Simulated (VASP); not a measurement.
# CrGa3 (Fm-3m) in VASP: a series of runs, part 2 of 2

VASP 6.6.1.

### 3 Single point, r2SCAN

This run uses another cell than the first one, of 17.28 Å³/atom.

POSCAR reads:

```
CrGa3
1.0
    0.0000000000      3.2570989417      3.2570989417
    3.2570989417      0.0000000000      3.2570989417
    3.2570989417      3.2570989417      0.0000000000
Ga Cr
3 1
Direct
    0.2500000000      0.2500000000      0.2500000000
    0.7500000000      0.7500000000      0.7500000000
    0.5000000000      0.5000000000      0.5000000000
    0.0000000000      0.0000000000      0.0000000000
```

INCAR.step1 reads:

```
  ALGO = Normal
  EDIFF = 1E-4
  ENCUT = 520
  GGA = PE
  ISMEAR = 0
  LASPH = T
  LCHARG = F
  LREAL = F
  LWAVE = T
  NBANDS = 34
  NELM = 60
  PREC = Accurate
  SIGMA = 0.1
```

INCAR.step2 reads:

```
  ALGO = Normal
  EDIFF = 1E-6
  ENCUT = 520
  ISIF = 2
  ISMEAR = 0
  ISTART = 1
  LASPH = T
  LCHARG = F
  LMIXTAU = T
  LREAL = F
  LWAVE = F
  METAGGA = R2SCAN
  NBANDS = 34
  NELM = 60
  PREC = Accurate
  SIGMA = 0.1
```

KPOINTS reads:

```
k-points
0
Gamma
  12 12 12
```

Potentials or basis: VASP PAW PBE potentials, release 64 (Ga_d, Cr_pv).

Launch:

```sh
> cat potpaw_PBE.64/Ga_d/POTCAR potpaw_PBE.64/Cr_pv/POTCAR > POTCAR
> cp INCAR.step1 INCAR
> mpirun -np 1 vasp_std > vasp.out
> cp INCAR.step2 INCAR
> mpirun -np 1 vasp_std > vasp.out
```

OUTCAR:

```text
EDIFF = 1E-6
   ENCUT = 520
   ISIF = 2
   ISMEAR = 0
   ISTART = 1
   LASPH = T
   LREAL = F
   METAGGA = R2SCAN
   NELM = 60
   PREC = Accurate

 ion  position               nearest neighbor table
   1  0.250  0.250  0.250-   4 2.82   3 2.82   4 2.82   3 2.82   4 2.82   4 2.82   3 2.82   3 2.82

   2  0.750  0.750  0.750-   3 2.82   4 2.82   3 2.82   3 2.82   4 2.82   3 2.82   4 2.82   4 2.82

   3  0.500  0.500  0.500-   1 2.82   2 2.82   1 2.82   1 2.82   2 2.82   1 2.82   2 2.82   2 2.82

   4  0.000  0.000  0.000-   2 2.82   1 2.82   2 2.82   1 2.82   2 2.82   2 2.82   1 2.82   1 2.82

  LATTYP: Found a face centered cubic cell.
 ALAT       =     6.5141978834

  Lattice vectors:

 A1 = (   0.0000000000,   3.2570989417,   3.2570989417)
 A2 = (   3.2570989417,   0.0000000000,   3.2570989417)
 A3 = (   3.2570989417,   3.2570989417,   0.0000000000)

Analysis of symmetry for initial positions (statically):
=====================================================================
 Subroutine PRICEL returns:
 Original cell was already a primitive cell.

 Routine SETGRP: Setting up the symmetry group for a
 face centered cubic supercell.

 Subroutine GETGRP returns: Found 48 space group operations
 (whereof 48 operations were pure point group operations)
 out of a pool of 48 trial point group operations.

The static configuration has the point symmetry O_h .

Analysis of symmetry for dynamics (positions and initial velocities):
=====================================================================
 Subroutine PRICEL returns:
 Original cell was already a primitive cell.

 Routine SETGRP: Setting up the symmetry group for a
 face centered cubic supercell.

 Subroutine GETGRP returns: Found 48 space group operations
 (whereof 48 operations were pure point group operations)
[... 116 lines left out ...]
   PSTRESS=    0.0 pullay stress
   NELECT =      51.0000    total number of electrons
   NUPDOWN=      -1.0000    fix difference up-down
   EMIN   =  10.00;   EMAX   =-10.00  energy-range for DOS
   EFERMI =   0.00;   METHOD = LEGACY
   ISMEAR =     0;   SIGMA  =   0.10  broadening in eV -4-tet -1-fermi 0-gaus
   EFERMI_NEDOS =   21; number of points for ismear=-14 and -15
   IALGO  =     38    algorithm
   IMIX   =      4    mixing-type and parameters
     AMIX     =   0.40;   BMIX     =  1.00
     AMIX_MAG =   1.60;   BMIX_MAG =  1.00
  volume/ion in A,a.u.               =      17.28       116.59
  Fermi-wavevector in a.u.,A,eV,Ry     =   1.479417  2.795693 29.778727  2.188675
  Thomas-Fermi vector in A             =   2.593577
   LORBIT       =      0    0 simple, 1 ext, 2 COOP (PROOUT), +10 PAW based schemes
   METAGGA = R2SCAN    functional components
   LHFCALC =     F    Hartree Fock is set to
   AEXX    =    0.0000 exact exchange contribution
   IVDW    =     0    specifies the selected vdW correction
   LEPSILON=     F    determine dielectric tensor
   LRPA    =     F    only Hartree local field effects (RPA)
 non-spin polarized calculation
 Gauss-broadening in eV      SIGMA  =   0.10
  energy-cutoff  :      520.00
  volume of cell :       69.11
 maximum number of plane-waves:      1880
 NGX is ok and might be reduce to    36
   NGX = 17   NGY = 17   NGZ = 17

 number of electron      50.9999976 magnetization

 Free energy of the ion-electron system (eV)
  ---------------------------------------------------
  ext. energy  EPLUGINS =         0.00000000
  ---------------------------------------------------
  free energy    TOTEN  =       -46.50229656 eV

  energy without entropy =      -46.47723941  energy(sigma->0) =      -46.48976799

 E-fermi :   6.3644     XC(G=0): -12.6544

 val. band max:        6.3594744390   @ k =  -0.3333   0.4167   0.1667
 cond. band min:       6.3649505549   @ k =  -0.1667   0.2500   0.0833
 fundamental gap:      0.0054761159
 Fermi energy:         6.3644103339

 k-point     1 :       0.0000    0.0000    0.0000
  band No.  band energies     occupation
      1     -38.0865      2.00000
      2     -38.0864      2.00000
      3     -38.0863      2.00000
      4      -9.2580      2.00000
      5      -9.2580      2.00000
      6      -9.2451      2.00000
[... 877 lines left out ...]
     33      11.5827      0.00000
     34      12.2596      0.00000

 [... further k-points ...]
[... 5 lines left out ...]
  --------------------------------------------------------------------------------------
  -------------------------------------------------------------------------------------
  Total       -4.6733515     -4.6733515     -4.6733515      0.0000000     -0.0000000      0.0000000
  in kB     -108.3468219   -108.3468219   -108.3468219      0.0000000     -0.0000000      0.0000000
  external PRESSURE =    -108.3468219 kB  Pullay stress =       0.0000000 kB

 VOLUME and BASIS-vectors are now :
 -----------------------------------------------------------------------------
  energy-cutoff  :      520.00
  volume of cell :       69.11
      direct lattice vectors                 reciprocal lattice vectors
     0.000000000  3.257098942  3.257098942    -0.153510842  0.153510842  0.153510842
     3.257098942  0.000000000  3.257098942     0.153510842 -0.153510842  0.153510842
     3.257098942  3.257098942  0.000000000     0.153510842  0.153510842 -0.153510842

 POSITION                                       TOTAL-FORCE (eV/Angst)
 -----------------------------------------------------------------------------------
      1.62855      1.62855      1.62855        -0.000000     -0.000000     -0.000000
      4.88565      4.88565      4.88565         0.000000      0.000000      0.000000
      3.25710      3.25710      3.25710        -0.000000     -0.000000     -0.000000
      0.00000      0.00000      0.00000        -0.000000     -0.000000     -0.000000
 -----------------------------------------------------------------------------------
    total drift:                                0.000000      0.000000      0.000000

  FREE ENERGIE OF THE ION-ELECTRON SYSTEM (eV)
  ---------------------------------------------------
  free  energy   TOTEN  =       -46.5022965632 eV

  energy  without entropy=      -46.4772394137  energy(sigma->0) =      -46.48976799
```

OUTCAR.step1:

```text
EDIFF = 1E-4
   ENCUT = 520
   GGA = PE
   ISMEAR = 0
[... 1120 lines left out ...]
      1.62855      1.62855      1.62855        -0.000000      0.000000     -0.000000
      4.88565      4.88565      4.88565        -0.000000     -0.000000      0.000000
      3.25710      3.25710      3.25710         0.000000     -0.000000     -0.000000
      0.00000      0.00000      0.00000         0.000000     -0.000000     -0.000000
 -----------------------------------------------------------------------------------
    total drift:                                0.000000      0.000000      0.000000

  FREE ENERGIE OF THE ION-ELECTRON SYSTEM (eV)
  ---------------------------------------------------
  free  energy   TOTEN  =       -16.1029137754 eV

  energy  without entropy=      -16.0708069509  energy(sigma->0) =      -16.08686036
```

Run time: 11 min. Hardware: 1 thread of Oxide Virtual Turin-like, shared host; peak memory 0.28 GiB.

What came out:

* Free energy: -46.5023 eV
* Pressure: -10.8 GPa
* Band gap on the k mesh: zero (an odd number of electrons rules out a gap without spin polarisation)

Caveat: the cell stands under tension; the PAW data sets were made with another functional, which shifts forces and pressure a little; the run has no spin polarisation. Spin polarisation is off, so any magnetic state and its effect on volume and gap are missing.

### 4 Relaxation of cell and atoms, PBE

This run uses another cell than the first one, of 17.28 Å³/atom.

INCAR reads:

```
SYSTEM = CrGa3
PREC = Accurate ; ENCUT = 600
EDIFF = 1E-6 ; ISMEAR = 0
SIGMA = 0.1 ; LREAL = .FALSE.
LASPH = .TRUE. ; NELM = 100
ALGO = Fast ; ISIF = 3
LWAVE = .FALSE. ; LCHARG = .FALSE.
GGA = PE ; IBRION = 2
NSW = 80 ; EDIFFG = -0.01
```

KPOINTS reads:

```
Automatic mesh
0
G
  12 12 12
  0 0 0
```

POSCAR is that of step 3.

Launch:

```sh
> cat potpaw_PBE.64/Ga_d/POTCAR potpaw_PBE.64/Cr_pv/POTCAR > POTCAR
> mpirun -np 1 vasp_std > vasp.out
```

Wall time 20 min (1 thread of Oxide Virtual Turin-like, shared host); peak memory 0.33 GiB.

Results (log left out):

* Free energy: -16.2874 eV
* Relaxed volume: 15.48 Å³/atom
* Relaxed cell: a = 4.440 Å, b = 4.440 Å, c = 4.440 Å, α = 60.00°, β = 60.00°, γ = 60.00°
* Space group after relaxing (to 0.1 Å): Fm-3m (No. 225)
* Energy gained by relaxing: 46.3 meV/atom
* Ionic steps: 3
* Pressure after relaxing: 0.0 GPa
* Band gap on the k mesh: zero (an odd number of electrons rules out a gap without spin polarisation)

The path:
| step | energy change (eV) | largest force (eV/Å) | pressure (GPa) | volume (Å³) |
| --- | --- | --- | --- | --- |
| 1 | 0.0000 | 0.0000 | -7.40 | 69.11 |
| 2 | -0.1839 | 0.0000 | 0.71 | 61.42 |
| 3 | -0.1850 | 0.0000 | 0.02 | 61.91 |

Final structure:
```cif
data_structure
_symmetry_space_group_name_H-M 'P 1'
_symmetry_Int_Tables_number 1
_cell_length_a 4.4403
_cell_length_b 4.4403
_cell_length_c 4.4403
_cell_angle_alpha 60.000
_cell_angle_beta 60.000
_cell_angle_gamma 60.000
_cell_volume 61.91
loop_
_atom_site_label
_atom_site_type_symbol
_atom_site_fract_x
_atom_site_fract_y
_atom_site_fract_z
_atom_site_occupancy
Ga1 Ga 0.25000 0.25000 0.25000 1
Ga2 Ga 0.75000 0.75000 0.75000 1
Ga3 Ga 0.50000 0.50000 0.50000 1
Cr1 Cr 0.00000 0.00000 0.00000 1
```

Levels at points of the mesh, in eV from the Fermi level:
```csv
k point,band 23,band 24,band 25,band 26,band 27,band 28
"(0.00, 0.00, 0.00)",-1.43,-0.31,-0.31,0.62,0.62,0.62
"(0.50, 0.00, 0.00)",-1.90,-0.82,-0.24,-0.24,0.28,0.28
"(0.50, 0.50, 0.00)",-3.71,-1.32,-0.26,-0.26,-0.04,0.93
```

Caveat: the run has no spin polarisation. Spin polarisation is off, so any magnetic state and its effect on volume and gap are missing.

### 5 The runs side by side

```tsv
task	level	spin	cell	k mesh	cutoff (eV)	gap on the mesh (eV)	pressure (GPa)
single point	PBE	collinear, ferromagnetic start	a = 4.594 Å, angles 60.0°, 4 atoms	6 × 6 × 6	520	none	0.4
single point	r2SCAN	off	a = 4.606 Å, angles 60.0°, 4 atoms	12 × 12 × 12	520	none	-10.8
relaxation of cell and atoms	PBE	off	relaxed from a = 4.606 Å, angles 60.0°, 4 atoms	12 × 12 × 12	600	none	0.0
```

Alike in all rows: potentials or basis VASP PAW PBE potentials, release 64 (Ga_d, Cr_pv); smearing gaussian 0.1 eV.

Caveats: the cell stands under tension (at least some runs); the PAW data sets were made with another functional, which shifts forces and pressure a little (at least some runs).

Total energies depend on the potentials used, so only differences within one code and one set of settings carry meaning.
